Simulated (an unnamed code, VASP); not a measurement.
# Two plane-wave programs on In3Se

INCAR

```
PREC = Accurate ; ENCUT = 600
EDIFF = 1E-7 ; ISMEAR = 0
SIGMA = 0.1 ; LREAL = False
LASPH = True ; NELM = 60
ALGO = Normal ; ISIF = 3
LWAVE = False ; LCHARG = False
GGA = PS ; IVDW = 12
IBRION = 2 ; NSW = 100
EDIFFG = -0.005
```

KPOINTS

```
Automatic mesh
0
Gamma
  10 10 10
```

File POSCAR:

```
In3Se
1.0
    4.5876505731      0.0000000000      0.0000000000
    0.0000000000      4.5876505731      0.0000000000
    0.0000000000      0.0000000000      4.5876505731
In Se
3 1
Direct
    0.0000000000      0.5000000000      0.5000000000
    0.5000000000      0.0000000000      0.5000000000
    0.5000000000      0.5000000000      0.0000000000
    0.0000000000      0.0000000000      0.0000000000
```

Input for the unnamed code:

```yaml
crystal:
  lattice:
    - [4.5876505731, 0.0, 0.0]
    - [0.0, 4.5876505731, 0.0]
    - [0.0, 0.0, 4.5876505731]
  atoms:
    - { symbol: In, position: [0.0, 0.5, 0.5] }
    - { symbol: In, position: [0.5, 0.0, 0.5] }
    - { symbol: In, position: [0.5, 0.5, 0.0] }
    - { symbol: Se, position: [0.0, 0.0, 0.0] }
basis:
  ecutwfc: 420
kpoints:
  mp_grid: { grid: [10, 10, 10] }
hamiltonian:
  xc: pbesol
  pseudopotentials: { kind: paw, paw: { folder: soft_1 } }
  dispersion: d3bj
scf:
  occupations: { method: gaussian, width: 0.1 }
output:
  forces: true
  stress: true
  eigenvalues: true
  write_density: true
  write_potential: true
  elf: true
  volumetric_format: npy
relax:
  adjacent_minimum: "off"
  f_tol: 0.005
  max_steps: 80
  cell: { stress_tol: 0.05 }
```

Alike in both runs: task relaxation of cell and atoms; functional PBEsol; dispersion D3(BJ); k mesh 10 × 10 × 10; occupations gaussian, width 0.1 eV; no spin polarisation.

|  | VASP | unnamed code |
| --- | --- | --- |
| version | VASP 6.6.1 | unnamed code |
| potentials or method | VASP PAW PBE potentials, release 64 (In_d, Se) | scalar-relativistic, plane waves, PAW |
| plane-wave cutoff (eV) | 600 | 420 |
| valence electrons in the cell | 45 | 55 |

```csv
,VASP,unnamed code,unnamed code less VASP
"gap on the k mesh at the Fermi level, each at its own relaxed structure (eV)",none,none,-
relaxed volume (Å³/atom),24.14,24.14,0.000
relaxed length of the cell vector where the two differ most in proportion (Å),4.588,4.588,0.0000
```

VASP's potentials were made for PBE, not for PBEsol, and the unnamed code warns of the same on its side. A gap of «none» marks a metal or a gap that the smearing closes. VASP's potentials hold 45 valence electrons a cell and the unnamed code's 55, so a difference there can come from the potentials and not from the codes.

Noted on VASP's run: the relaxation stopped at its first step, so nothing moved.

Cost of the runs:

|  | unnamed code | VASP |
| --- | --- | --- |
| wall time | 5.5 s | not given |
| run on | 2 threads | 1 core |
| processor | Intel Xeon 6975P-C (Granite Rapids) | Intel Xeon 6975P-C (Granite Rapids) |
| launch command | `dft run input.yaml --threads 2 --pin off --max-ram 4096MiB --backend cpu --events-out ev --progress --plain --runs-dir out` | `mpirun -np 1 vasp_std > vasp.out` |

Each time is that of a single run on a shared host, so it is rough. The unnamed code's time covers its whole relaxation, of 2 steps. The unnamed code was a development build. These times show the scale of the cost.
